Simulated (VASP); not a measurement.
# InSb in VASP: further runs, part 2 of 2

VASP 6.6.1.

### 4 Single point, PBE+D3(BJ) (layers slid over each other)

The input, INCAR:

```
SYSTEM = InSb
PREC = Accurate
ENCUT = 400
EDIFF = 1E-6
ISMEAR = 0
SIGMA = 0.05
LREAL = .False.
LASPH = .True.
NELM = 120
ALGO = Normal
ISIF = 2
LWAVE = .False.
LCHARG = .False.
LDIPOL = .True.
IDIPOL = 3
DIPOL = 0.5 0.5 0.378
GGA = PE
IVDW = 12
NBANDS = 26
GGA_COMPAT = .False.
NELMDL = -8
```

The input, KPOINTS:

```
Automatic mesh
0
Gamma
  6 6 1
  0 0 0
```

The input, POSCAR:

```
InSb
1.0
    4.6453220953      0.0000000000      0.0000000000
   -2.3226610477      4.0229669433      0.0000000000
    0.0000000000      0.0000000000     19.0491157136
In Sb
2 2
Direct
    0.3333333333      0.6666666667      0.2768925307
    0.1111111111      1.2222222222      0.5196627425
    0.6666666667      0.3333333333      0.2362314381
    0.4444444444      0.8888888889      0.4790016499
```

Potentials or basis: VASP PAW PBE potentials, release 64 (In_d, Sb).

The run is started by

```
> cat potpaw_PBE.64/In_d/POTCAR potpaw_PBE.64/Sb/POTCAR > POTCAR
> mpirun -np 1 vasp_std > vasp.out
```

OUTCAR:

```text
SYSTEM = InSb
   PREC = Accurate
   ENCUT = 400
   EDIFF = 1E-6
   ISMEAR = 0
   LREAL = .False.
   LASPH = .True.
   NELM = 120
   ISIF = 2
   GGA = PE
   IVDW = 12
   NELMDL = -8
 IVDW          = 12

 ion  position               nearest neighbor table
   1  0.333  0.667  0.277-   3 2.79   3 2.79   3 2.79
   2  0.111  0.222  0.520-   4 2.79   4 2.79   4 2.79
   3  0.667  0.333  0.236-   1 2.79   1 2.79   1 2.79
   4  0.444  0.889  0.479-   2 2.79   2 2.79   2 2.79

  LATTYP: Found a hexagonal cell.
 ALAT       =     4.6453220953
 C/A-ratio  =     4.1007093422

  Lattice vectors:

 A1 = (   4.6453220953,   0.0000000000,   0.0000000000)
 A2 = (  -2.3226610477,   4.0229669433,   0.0000000000)
 A3 = (   0.0000000000,   0.0000000000,  19.0491157136)

Analysis of symmetry for initial positions (statically):
=====================================================================
 Subroutine PRICEL returns:
 Original cell was already a primitive cell.

 Routine SETGRP: Setting up the symmetry group for a
 hexagonal supercell.

 Subroutine GETGRP returns: Found  2 space group operations
 (whereof  2 operations were pure point group operations)
 out of a pool of 24 trial point group operations.

The static configuration has the point symmetry C_1h.

Analysis of symmetry for dynamics (positions and initial velocities):
=====================================================================
 Subroutine PRICEL returns:
 Original cell was already a primitive cell.

 Routine SETGRP: Setting up the symmetry group for a
 hexagonal supercell.

 Subroutine GETGRP returns: Found  2 space group operations
 (whereof  2 operations were pure point group operations)
 out of a pool of 24 trial point group operations.

The dynamic configuration has the point symmetry C_1h.

 Subroutine INISYM returns: Found  2 space group operations
 (whereof  2 operations are pure point group operations),
 and found     1 'primitive' translations

----------------------------------------------------------------------------------------

                                     Primitive cell

  volume of cell :     355.9894

  direct lattice vectors                    reciprocal lattice vectors
     4.645322095  0.000000000  0.000000000     0.215270326  0.124286380  0.000000000
    -2.322661048  4.022966943  0.000000000     0.000000000  0.248572761  0.000000000
     0.000000000  0.000000000 19.049115714     0.000000000  0.000000000  0.052495875

  length of vectors
     4.645322095  4.645322095 19.049115714     0.248572761  0.248572761  0.052495875

  position of ions in fractional coordinates (direct lattice)
     0.333333333  0.666666667  0.276892531
     0.111111111  0.222222222  0.519662743
     0.666666667  0.333333333  0.236231438
     0.444444444  0.888888889  0.479001650

  ion indices of the primitive-cell ions
   primitive index   ion index
                 1           1
                 2           2
                 3           3
                 4           4

----------------------------------------------------------------------------------------

 KPOINTS: Automatic mesh

Automatic generation of k-mesh.
 Grid dimensions read from file:
[... 28 lines left out ...]
  0.000000  0.500000  0.000000      1.000000
  0.166667  0.166667  0.000000      4.000000
 -0.333333  0.166667  0.000000      2.000000
  0.333333  0.166667  0.000000      4.000000
 -0.166667  0.500000  0.000000      4.000000
  0.500000  0.333333  0.000000      4.000000
  0.333333  0.333333  0.000000      2.000000
   k-points           NKPTS =     13   k-points in BZ     NKDIM =     13   number of bands    NBANDS=     26
   number of dos      NEDOS =    301   number of ions     NIONS =      4
   total plane-waves  NPLWV = 113400
   dimension x,y,z NGX =    30 NGY =   30 NGZ =  126
   dimension x,y,z NGXF=    60 NGYF=   60 NGZF=  252
   ions per type =               2   2
   NGX,Y,Z   is equivalent  to a cutoff of  10.74, 10.74, 11.00 a.u.
   NGXF,Y,Z  is equivalent  to a cutoff of  21.47, 21.47, 21.99 a.u.
 SYSTEM =  InSb
   PREC   = accura    normal or accurate (medium, high low for compatibility)
   ISTART =      0    job   : 0-new  1-cont  2-samecut
   ICHARG =      2    charge: 1-file 2-atom 10-const
   ISPIN  =      1    spin polarized calculation?
   LNONCOLLINEAR =      F non collinear calculations
   LSORBIT =      F    spin-orbit coupling
   LASPH  =      T    aspherical Exc in radial PAW
   ENCUT  =  400.0 eV  29.40 Ry    5.42 a.u.   7.58  7.58 31.06*2*pi/ulx,y,z
   NELM   =    120;   NELMIN=  2; NELMDL= -8     # of ELM steps
   EDIFF  = 0.1E-05   stopping-criterion for ELM
   LREAL  =      F    real-space projection
   EDIFFG = 0.1E-04   stopping-criterion for IOM
   NSW    =      0    number of steps for IOM
   IBRION =     -1    ionic relax: 0-MD 1-quasi-New 2-CG
   NFREE  =      0    steps in history (QN), initial steepest desc. (CG)
   ISIF   =      2    stress and relaxation
   ISYM   =      2    0-nonsym 1-usesym 2-fastsym
   POTIM  = 0.5000    time-step for ionic-motion
   TEBEG  =    0.0;   TEEND  =   0.0 temperature during run
   PSTRESS=    0.0 pullay stress
   NELECT =      36.0000    total number of electrons
   NUPDOWN=      -1.0000    fix difference up-down
   EMIN   =  10.00;   EMAX   =-10.00  energy-range for DOS
   EFERMI =   0.00;   METHOD = LEGACY
   ISMEAR =     0;   SIGMA  =   0.05  broadening in eV -4-tet -1-fermi 0-gaus
   EFERMI_NEDOS =   21; number of points for ismear=-14 and -15
   IALGO  =     38    algorithm
   IMIX   =      4    mixing-type and parameters
     AMIX     =   0.40;   BMIX     =  1.00
     AMIX_MAG =   1.60;   BMIX_MAG =  1.00
  volume/ion in A,a.u.               =      89.00       600.58
  Fermi-wavevector in a.u.,A,eV,Ry     =   0.762717  1.441326  7.915011  0.581737
  Thomas-Fermi vector in A             =   1.862240
   LORBIT       =      0    0 simple, 1 ext, 2 COOP (PROOUT), +10 PAW based schemes
   GGA     = PE    functional components
   LHFCALC =     F    Hartree Fock is set to
   AEXX    =    0.0000 exact exchange contribution
   IVDW    =    12    specifies the selected vdW correction
   LEPSILON=     F    determine dielectric tensor
   LRPA    =     F    only Hartree local field effects (RPA)
 non-spin polarized calculation
 Gauss-broadening in eV      SIGMA  =   0.05
  energy-cutoff  :      400.00
  volume of cell :      355.99
 maximum number of plane-waves:      6493
   NGX = 15   NGY = 15   NGZ = 63

 number of electron      36.0000016 magnetization

 dipolmoment           0.000000      0.000000     -0.146695 electrons x Angstroem

 Free energy of the ion-electron system (eV)
  ---------------------------------------------------
  ext. energy  EPLUGINS =         0.00000000
  ---------------------------------------------------
  free energy    TOTEN  =       -12.47606502 eV

  energy without entropy =      -12.47501254  energy(sigma->0) =      -12.47553878

 E-fermi :  -0.7906     XC(G=0):  -4.1671

 val. band max:       -0.8406086427   @ k =   0.0000   0.0000   0.0000
 cond. band min:      -0.7550600466   @ k =   0.0000   0.0000   0.0000
 fundamental gap:      0.0855485961
 Fermi energy:        -0.7906070353

 k-point     1 :       0.0000    0.0000    0.0000
  band No.  band energies     occupation
      1     -15.7681      2.00000
      2     -15.7064      2.00000
      3     -15.7049      2.00000
      4     -15.6345      2.00000
      5     -15.6300      2.00000
      6     -15.0501      2.00000
[... 366 lines left out ...]
     25       4.4407      0.00000
     26       4.8105      0.00000

------------------------ aborting loop because EDIFF is reached ----------------------------------------

 vacuum level on the upper side and lower side of the slab       (xc-potential included)        -0.693         0.591

 Edisp (eV)   -0.77092

 E8    (eV) :    -0.3807

  FORCE on cell =-STRESS in cart. coord.  units (eV):
  Direction    XX          YY          ZZ          XY          YZ          ZX
  --------------------------------------------------------------------------------------
  -------------------------------------------------------------------------------------
  Total       0.01725     0.03079    -1.10876    -0.00000    -0.33194     0.00000
  in kB       0.07765     0.13859    -4.99010    -0.00000    -1.49393     0.00000
  external pressure =       -1.59 kB  Pullay stress =        0.00 kB

 VOLUME and BASIS-vectors are now :
 -----------------------------------------------------------------------------
  energy-cutoff  :      400.00
  volume of cell :      355.99
      direct lattice vectors                 reciprocal lattice vectors
     4.645322095  0.000000000  0.000000000     0.215270326  0.124286380  0.000000000
    -2.322661048  4.022966943  0.000000000     0.000000000  0.248572761  0.000000000
     0.000000000  0.000000000 19.049115714     0.000000000  0.000000000  0.052495875

 POSITION                                       TOTAL-FORCE (eV/Angst)
 -----------------------------------------------------------------------------------
     -0.00000      2.68198      5.27456        -0.000000      0.022212      0.295081
     -0.00000      0.89399      9.89912        -0.000000      0.044852     -0.022987
      2.32266      1.34099      4.50000        -0.000000      0.061067     -0.020166
     -0.00000      3.57597      9.12456         0.000000     -0.128132     -0.251928
 -----------------------------------------------------------------------------------
    total drift:                               -0.000001      0.000054      0.001467

  FREE ENERGIE OF THE ION-ELECTRON SYSTEM (eV)
  ---------------------------------------------------
  free  energy   TOTEN  =       -13.2469866790 eV

  energy  without entropy=      -13.2459341968  energy(sigma->0) =      -13.24646044

 vacuum level on the upper side and lower side of the slab         2.864         4.211
```

Wall time 2.7 min (1 thread of Intel Xeon 8481C, shared host); peak memory 0.37 GiB.

What came out:

```
Free energy                : -13.2470 eV
Largest force              : 0.296 eV/Å
Band gap on the k mesh     : 0.09 eV
Dispersion energy per atom : -0.193 eV
```

Forces in eV/Å, atoms in the order of the input:
```
In   0.000  0.022  0.295
In   0.000  0.045 -0.023
Sb   0.000  0.061 -0.020
Sb   0.000 -0.128 -0.252
```

Caveat: the cell differs from its parent crystal (layers slid over each other); semilocal functionals underestimate gaps, and a narrow one can read as zero; spin-orbit coupling is left out, which moves the levels of the heavy elements.

### 5 Overview

| cell | gap on the mesh (eV) | largest force (eV/Å) |
| --- | --- | --- |
| as given, atomic positions A | 0.25 | 0.16 |
| as given, atomic positions B | 0.08 | 0.30 |
| as given, atomic positions C | 0.09 | 0.30 |

Alike in all rows: task single point; level PBE+D3(BJ); potentials or basis VASP PAW PBE potentials, release 64 (In_d, Sb); no spin polarisation; k mesh 6 × 6 × 1; cutoff (eV) 400; smearing gaussian 0.05 eV.

Caveats: semilocal functionals underestimate gaps, and a narrow one can read as zero; spin-orbit coupling is left out, which moves the levels of the heavy elements.

Total energies depend on the potentials used, so only differences within one code and one set of settings carry meaning.
